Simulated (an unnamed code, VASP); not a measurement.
# Two plane-wave programs on GaN

Contents of POSCAR:

```
GaN
1.0
    0.0000000000      2.1085153689      2.1085153689
    2.1085153689      0.0000000000      2.1085153689
    2.1085153689      2.1085153689      0.0000000000
Ga N
1 1
Direct
    0.5000000000      0.5000000000      0.5000000000
    0.0000000000      0.0000000000      0.0000000000
```

Contents of INCAR.step1:

```
SYSTEM = GaN
PREC = Accurate
ENCUT = 520
EDIFF = 1E-5
ISMEAR = 0
SIGMA = 0.01
LREAL = .FALSE.
LASPH = .TRUE.
NELM = 80
ALGO = Normal
ISIF = 2
LWAVE = .TRUE.
LCHARG = .FALSE.
GGA = PE
ISYM = 0
NBANDS = 16
KPAR = 2
```

Contents of INCAR.step2:

```
SYSTEM = GaN
PREC = Accurate
ENCUT = 520
EDIFF = 1E-7
ISMEAR = 0
SIGMA = 0.01
LREAL = .FALSE.
LASPH = .TRUE.
NELM = 80
ALGO = Normal
ISIF = 2
LWAVE = .FALSE.
LCHARG = .FALSE.
GGA = PE
LHFCALC = .TRUE.
HFSCREEN = 0.2079
PRECFOCK = Normal
ISTART = 1
ISYM = 0
NBANDS = 16
KPAR = 2
```

KPOINTS

```
Automatic mesh
0
G
  6 6 6
  0 0 0
```

Input for the unnamed code:

```yaml
crystal:
  lattice:
    - [0.0, 2.1085153689, 2.1085153689]
    - [2.1085153689, 0.0, 2.1085153689]
    - [2.1085153689, 2.1085153689, 0.0]
  atoms:
    - { symbol: Ga, position: [0.5, 0.5, 0.5] }
    - { symbol: "N", position: [0.0, 0.0, 0.0] }
  symmetry: { detect: false }
kpoints:
  mp_grid: { grid: [6, 6, 6] }
hamiltonian:
  xc: hse06
scf:
  occupations: { method: fixed }
  n_extra_bands: 4
output:
  forces: true
  stress: true
  eigenvalues: true
```

Alike in both runs: task single point; functional HSE06; k mesh 6 × 6 × 6; no spin polarisation.

```csv
,VASP,unnamed code
version,VASP 6.6.1,unnamed code
potentials or method,"VASP PAW PBE potentials, release 64 (Ga_d, N)",plane waves
plane-wave cutoff (eV),520,420
occupations,"gaussian, width 0.01 eV",fixed
valence electrons in the cell,18,18
```

|  | VASP | unnamed code | unnamed code less VASP |
| --- | --- | --- | --- |
| gap on the k mesh at the Fermi level (eV) | 1.89 | 1.90 | +0.010 |
| pressure (GPa) | -0.5 | -1.5 | -1.01 |

The unnamed code's warnings: hybrid solves reversed points apart, stress exchange threshold loose, stress scf threshold loose.

The k mesh is coarse, so the values compare programs but aren't converged.

Cost of the runs:

|  | unnamed code | VASP |
| --- | --- | --- |
| wall time | 47 s | not given |
| run on | 4 threads | 2 cores (one MPI rank each) |
| processor | Arm Neoverse N1 | Intel Xeon Platinum 8259CL (Skylake/Cascade Lake) |
| launch command | `dft run input.yaml --threads 4 --pin off --max-ram 3686MiB --backend cpu --events-out ev --progress --plain --runs-dir out` | `mpirun -np 2 vasp_std > vasp.out` |

Each run was timed once on a host shared with other jobs, which can slow it. A time includes anything else that the run computed. The unnamed code was a development build. These times show the scale of the cost.
